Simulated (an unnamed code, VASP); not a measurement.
HfIn4SiO6: VASP beside the unnamed code

```xyz
12
Lattice="2.7159 -4.7036 0.0083 2.7159 4.7036 0.0083 -1.8792 0.0000 7.4013" Properties=species:S:1:pos:R:3 pbc="T T T"
Hf    2.7159   -2.7125    0.0083
In    1.7763   -1.1453    3.7090
In    2.7159    0.4231    0.0083
In    1.7763    2.0313    3.7090
In    1.7763   -4.3098    3.7090
Si    2.7159    3.5589    0.0083
O    -1.1497    0.2444    6.4159
O     4.7022    0.2444    1.0021
O     1.9910   -1.2091    6.4253
O     1.5616   -1.2091    0.9927
O     1.8741    2.2355    0.9933
O     1.6785    2.2355    6.4246
```

Alike in both runs: functional LDA; k mesh 4 × 4 × 3; occupations fermi-dirac, width 0.05 eV; no spin polarisation.

```csv
,VASP,unnamed code
version,VASP 6.6.1,unnamed code
potentials or method,"VASP PAW LDA potentials, release 64 (Hf_pv, In_d, Si, O), cutoff 520 eV","all-electron LAPW, scalar-relativistic"
task,single point,band structure
```

The unnamed code gave:

```
gap on the k mesh at the Fermi level (eV)                     : none
pressure (GPa)                                                : -8.3
traceless stress, the component that is largest in VASP (GPa) : 1.11
rms of the force components (eV/Å)                            : 0.169
```

Which values does VASP return?

gap on the k mesh at the Fermi level (eV): none; pressure (GPa): -8.5; traceless stress, the component that is largest in VASP (GPa): 1.10; rms of the force components (eV/Å): 0.193.

LDA's correlation is that of Perdew and Zunger in VASP and of Perdew and Wang (1992) in the unnamed code. Atom by atom the forces differ by 0.049 eV/Å (rms over components). A gap of «none» marks a metal or a gap that the smearing closes. The unnamed code ran all-electron here, and VASP with PAW potentials.

Neither program's run includes spin-orbit coupling. Noted on the unnamed code's run: the k mesh is thin for a metal, which can move the energy by tens of meV per atom.

Cost of the runs:

- unnamed code: 96 s of wall time on 8 threads of an Intel Xeon Platinum 8259CL (Skylake/Cascade Lake), started by `dft run input.yaml --threads 8 --pin off --max-ram 24576MiB --backend cpu --events-out ev --progress --plain --runs-dir out`.

Each time is that of a single run on a host shared with other jobs, which can slow it. A time includes anything else that the run computed. The unnamed code was a development build.
